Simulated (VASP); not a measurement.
# Mn (Pm-3n) in VASP: further runs, part 2 of 2

VASP 6.6.1. Earlier steps stand in the parts before.

### Step 3. Relaxation of cell and atoms, BLYP

This run uses another cell than the first one, of 11.75 Å³/atom.

INCAR reads:

```
SYSTEM = Mn
PREC = Accurate
ENCUT = 600
EDIFF = 1E-6
ISMEAR = -1
SIGMA = 0.1
LREAL = .FALSE.
LASPH = .TRUE.
NELM = 100
ALGO = Normal
ISIF = 3
LWAVE = .FALSE.
LCHARG = .FALSE.
GGA = B5
ALDAX = 1.0
AGGAX = 1.0
AGGAC = 1.0
ALDAC = 0.0
IBRION = 2
NSW = 80
EDIFFG = -0.01
```

KPOINTS reads:

```
Automatic mesh
0
G
  6 6 6
  0 0 0
```

POSCAR reads:

```
Mn
1.0
    4.5467736727      0.0000000000      0.0000000000
    0.0000000000      4.5467736727      0.0000000000
    0.0000000000      0.0000000000      4.5467736727
Mn
8
Direct
    0.0000000000      0.0000000000      0.0000000000
    0.5000000000      0.5000000000      0.5000000000
    0.2500000000      0.0000000000      0.5000000000
    0.7500000000      0.0000000000      0.5000000000
    0.5000000000      0.2500000000      0.0000000000
    0.5000000000      0.7500000000      0.0000000000
    0.0000000000      0.5000000000      0.2500000000
    0.0000000000      0.5000000000      0.7500000000
```

Potentials or basis: VASP PAW PBE potentials, release 64 (Mn_pv).

Command:

```sh
> cat potpaw_PBE.64/Mn_pv/POTCAR > POTCAR
> mpirun -np 1 vasp_std > vasp.out
```

OUTCAR:

```text
SYSTEM = Mn
   PREC = Accurate
   ENCUT = 600
   EDIFF = 1E-6
   ISMEAR = -1
   LREAL = .FALSE.
   LASPH = .TRUE.
   NELM = 100
   ISIF = 3
   GGA = B5
   IBRION = 2
   NSW = 80
   EDIFFG = -0.01

 ion  position               nearest neighbor table
   1  0.000  0.000  0.000-   3 2.54   4 2.54   5 2.54   6 2.54   7 2.54   8 2.54   3 2.54   4 2.54
                             7 2.54   8 2.54   5 2.54   6 2.54
   2  0.500  0.500  0.500-   3 2.54   4 2.54   5 2.54   6 2.54   7 2.54   8 2.54   5 2.54   6 2.54
                             3 2.54   4 2.54   7 2.54   8 2.54
   3  0.250  0.000  0.500-   4 2.27   4 2.27   1 2.54   1 2.54   2 2.54   2 2.54   5 2.78   6 2.78
                             6 2.78   5 2.78   8 2.78   7 2.78   8 2.78   7 2.78
   4  0.750  0.000  0.500-   3 2.27   3 2.27   1 2.54   1 2.54   2 2.54   2 2.54   5 2.78   6 2.78
                             6 2.78   5 2.78   8 2.78   7 2.78   8 2.78   7 2.78
   5  0.500  0.250  0.000-   6 2.27   6 2.27   1 2.54   2 2.54   2 2.54   1 2.54   3 2.78   4 2.78
                             3 2.78   4 2.78   8 2.78   7 2.78   7 2.78   8 2.78
   6  0.500  0.750  0.000-   5 2.27   5 2.27   1 2.54   2 2.54   2 2.54   1 2.54   3 2.78   4 2.78
                             3 2.78   4 2.78   8 2.78   7 2.78   7 2.78   8 2.78
   7  0.000  0.500  0.250-   8 2.27   8 2.27   1 2.54   2 2.54   1 2.54   2 2.54   3 2.78   4 2.78
                             5 2.78   3 2.78   4 2.78   6 2.78   5 2.78   6 2.78
   8  0.000  0.500  0.750-   7 2.27   7 2.27   1 2.54   2 2.54   1 2.54   2 2.54   3 2.78   4 2.78
                             5 2.78   3 2.78   4 2.78   6 2.78   5 2.78   6 2.78

  LATTYP: Found a simple cubic cell.
 ALAT       =     4.5467736727

  Lattice vectors:

 A1 = (   4.5467736727,   0.0000000000,   0.0000000000)
 A2 = (   0.0000000000,   4.5467736727,   0.0000000000)
 A3 = (   0.0000000000,   0.0000000000,   4.5467736727)

Analysis of symmetry for initial positions (statically):
=====================================================================
 Subroutine PRICEL returns:
 Original cell was already a primitive cell.

 Routine SETGRP: Setting up the symmetry group for a
 simple cubic supercell.

 Subroutine GETGRP returns: Found 48 space group operations
 (whereof 24 operations were pure point group operations)
 out of a pool of 48 trial point group operations.

The static configuration has the point symmetry T_h .
 The point group associated with its full space group is O_h .

Analysis of symmetry for dynamics (positions and initial velocities):
[... 129 lines left out ...]
   PSTRESS=    0.0 pullay stress
   NELECT =     104.0000    total number of electrons
   NUPDOWN=      -1.0000    fix difference up-down
   EMIN   =  10.00;   EMAX   =-10.00  energy-range for DOS
   EFERMI =   0.00;   METHOD = LEGACY
   ISMEAR =    -1;   SIGMA  =   0.10  broadening in eV -4-tet -1-fermi 0-gaus
   EFERMI_NEDOS =   21; number of points for ismear=-14 and -15
   IALGO  =     38    algorithm
   IMIX   =      4    mixing-type and parameters
     AMIX     =   0.40;   BMIX     =  1.00
     AMIX_MAG =   1.60;   BMIX_MAG =  1.00
  volume/ion in A,a.u.               =      11.75        79.29
  Fermi-wavevector in a.u.,A,eV,Ry     =   1.693230  3.199741 39.008279  2.867028
  Thomas-Fermi vector in A             =   2.774673
   LORBIT       =      0    0 simple, 1 ext, 2 COOP (PROOUT), +10 PAW based schemes
   GGA     = B5    functional components
   LHFCALC =     F    Hartree Fock is set to
   AEXX    =    0.0000 exact exchange contribution
   IVDW    =     0    specifies the selected vdW correction
   LEPSILON=     F    determine dielectric tensor
   LRPA    =     F    only Hartree local field effects (RPA)
 conjugate gradient relaxation of ions
 non-spin polarized calculation
  energy-cutoff  :      600.00
  volume of cell :       94.00
 maximum number of plane-waves:      3178
   NGX = 19   NGY = 19   NGZ = 19

--------------------------------------- Ionic step        1  -------------------------------------------

 number of electron     104.0000203 magnetization

 Free energy of the ion-electron system (eV)
  ---------------------------------------------------
  ext. energy  EPLUGINS =         0.00000000
  ---------------------------------------------------
  free energy    TOTEN  =       -62.31811507 eV

  energy without entropy =      -61.82225025  energy(sigma->0) =      -62.07018266

 E-fermi :   9.9118     XC(G=0): -12.9057

 val. band max:        9.8975888028   @ k =   0.1667   0.1667   0.0000
 cond. band min:       9.9165158026   @ k =   0.1667   0.1667   0.1667
 fundamental gap:      0.0189269999
 Fermi energy:         9.9118402361

 k-point     1 :       0.0000    0.0000    0.0000
  band No.  band energies     occupation
      1     -38.5659      2.00000
      2     -38.5659      2.00000
      3     -38.4985      2.00000
      4     -38.2938      2.00000
      5     -38.2938      2.00000
      6     -38.2938      2.00000
[... 1414 lines left out ...]
--------------------------------------- Ionic step        4  -------------------------------------------

 number of electron     104.0000021 magnetization

 Free energy of the ion-electron system (eV)
  ---------------------------------------------------
  ext. energy  EPLUGINS =         0.00000000
  ---------------------------------------------------
  free energy    TOTEN  =       -62.47093490 eV

  energy without entropy =      -62.01178534  energy(sigma->0) =      -62.24136012

 E-fermi :  10.5728     XC(G=0): -13.1855

 val. band max:       10.5562900509   @ k =   0.1667   0.1667   0.0000
 cond. band min:      10.5765474979   @ k =   0.1667   0.1667   0.1667
 fundamental gap:      0.0202574470
 Fermi energy:        10.5727733498

 k-point     1 :       0.0000    0.0000    0.0000
  band No.  band energies     occupation
      1     -38.0167      2.00000
      2     -38.0167      2.00000
      3     -37.9364      2.00000
      4     -37.7085      2.00000
      5     -37.7085      2.00000
      6     -37.7085      2.00000
[... 1324 lines left out ...]
  FREE ENERGIE OF THE ION-ELECTRON SYSTEM (eV)
  ---------------------------------------------------
  free  energy   TOTEN  =       -62.4709349015 eV

  energy  without entropy=      -62.0117853351  energy(sigma->0) =      -62.24136012

 reached required accuracy - stopping structural energy minimisation
```

OSZICAR:

```text
N       E                     dE             d eps       ncg     rms          rms(c)
DAV:   1     0.151701127129E+04    0.15170E+04   -0.63161E+04  2592   0.256E+03
DAV:   2     0.646292884628E+02   -0.14524E+04   -0.14258E+04  2480   0.719E+02
[... 46 lines left out ...]
DAV:   2    -0.624710575050E+02    0.18916E-02   -0.17867E-02  2646   0.812E-01    0.102E-01
DAV:   3    -0.624717905999E+02   -0.73309E-03   -0.55871E-03  3500   0.612E-01    0.438E-01
DAV:   4    -0.624709498101E+02    0.84079E-03   -0.41553E-03  3508   0.525E-01    0.338E-02
DAV:   5    -0.624709401586E+02    0.96515E-05   -0.11922E-04  2712   0.774E-02    0.154E-02
DAV:   6    -0.624709365778E+02    0.35808E-05   -0.20857E-05  3044   0.271E-02    0.283E-03
DAV:   7    -0.624709348563E+02    0.17215E-05   -0.52225E-07  1462   0.584E-03    0.514E-04
DAV:   8    -0.624709349015E+02   -0.45249E-07   -0.78196E-08  1366   0.201E-03
   4 F= -.62470935E+02 E0= -.62241360E+02  d E =-.152820E+00
```

CONTCAR:

```text
Mn
   1.00000000000000
     4.4745336053040896   -0.0000000000000000    0.0000000000000000
     0.0000000000000000    4.4745336053040896    0.0000000000000000
     0.0000000000000000   -0.0000000000000000    4.4745336053040896
  Mn
     8
Direct
     1.0000000000000000    0.0000000000000000    1.0000000000000000
     0.5000000000000000    0.5000000000000000    0.5000000000000000
     0.2500000000000000    1.0000000000000000    0.5000000000000000
     0.7500000000000000    0.0000000000000000    0.5000000000000000
     0.5000000000000000    0.2500000000000000    0.0000000000000000
     0.5000000000000000    0.7500000000000000    0.0000000000000000
     0.0000000000000000    0.5000000000000000    0.2500000000000000
     1.0000000000000000    0.5000000000000000    0.7500000000000000

  0.00000000E+00  0.00000000E+00  0.00000000E+00
  0.00000000E+00  0.00000000E+00  0.00000000E+00
  0.00000000E+00  0.00000000E+00  0.00000000E+00
  0.00000000E+00  0.00000000E+00  0.00000000E+00
  0.00000000E+00  0.00000000E+00  0.00000000E+00
  0.00000000E+00  0.00000000E+00  0.00000000E+00
  0.00000000E+00  0.00000000E+00  0.00000000E+00
  0.00000000E+00  0.00000000E+00  0.00000000E+00
```

Run time: 7.4 min. Hardware: 1 thread of Intel Xeon Platinum 8488C (Sapphire Rapids), shared host; peak memory 0.27 GiB.

What came out:

| Property | Result |
| --- | --- |
| Free energy | -62.4709 eV |
| Relaxed volume | 11.20 Å³/atom |
| Relaxed cell | a = 4.475 Å, b = 4.475 Å, c = 4.475 Å, α = 90.00°, β = 90.00°, γ = 90.00° |
| Space group after relaxing (to 0.1 Å) | Pm-3n (No. 223) |
| Energy gained by relaxing | 19.1 meV/atom |
| Ionic steps | 4 |
| Pressure after relaxing | 0.0 GPa |
| Band gap on the k mesh | zero (bands 52 and 53 overlap by 0.27 eV) |

Step by step:
| step | energy change (eV) | largest force (eV/Å) | pressure (GPa) | volume (Å³) |
| --- | --- | --- | --- | --- |
| 1 | 0.0000 | 0.0000 | -10.55 | 94.00 |
| 2 | 0.1706 | 0.0000 | 19.17 | 83.86 |
| 3 | -0.1528 | 0.0000 | -0.21 | 89.67 |
| 4 | -0.1528 | 0.0000 | 0.02 | 89.59 |

Final structure:
```
Mn
1.0
     4.47453    0.00000    0.00000
     0.00000    4.47453    0.00000
     0.00000    0.00000    4.47453
Mn
8
Direct
  0.00000 0.00000 0.00000
  0.50000 0.50000 0.50000
  0.25000 0.00000 0.50000
  0.75000 0.00000 0.50000
  0.50000 0.25000 0.00000
  0.50000 0.75000 0.00000
  0.00000 0.50000 0.25000
  0.00000 0.50000 0.75000
```

Levels at points of the mesh, in eV from the Fermi level:
```
           k point  band 50  band 51  band 52  band 53  band 54  band 55
(0.00, 0.00, 0.00)     0.02     0.02     0.02     0.07     0.07     0.07
(0.50, 0.00, 0.00)    -0.40    -0.38    -0.38    -0.15    -0.15     0.29
(0.50, 0.50, 0.00)    -0.66    -0.52    -0.08     0.25     0.35     0.36
(0.50, 0.50, 0.50)    -0.08    -0.08    -0.08    -0.08    -0.08     0.86
```

Caveat: the PAW data sets were made with another functional, which shifts forces and pressure a little; the run has no spin polarisation. Spin polarisation is off, so any magnetic state and its effect on volume and gap are missing.

The gap in the log of VASP goes by the Fermi energy; the results here count the filled bands.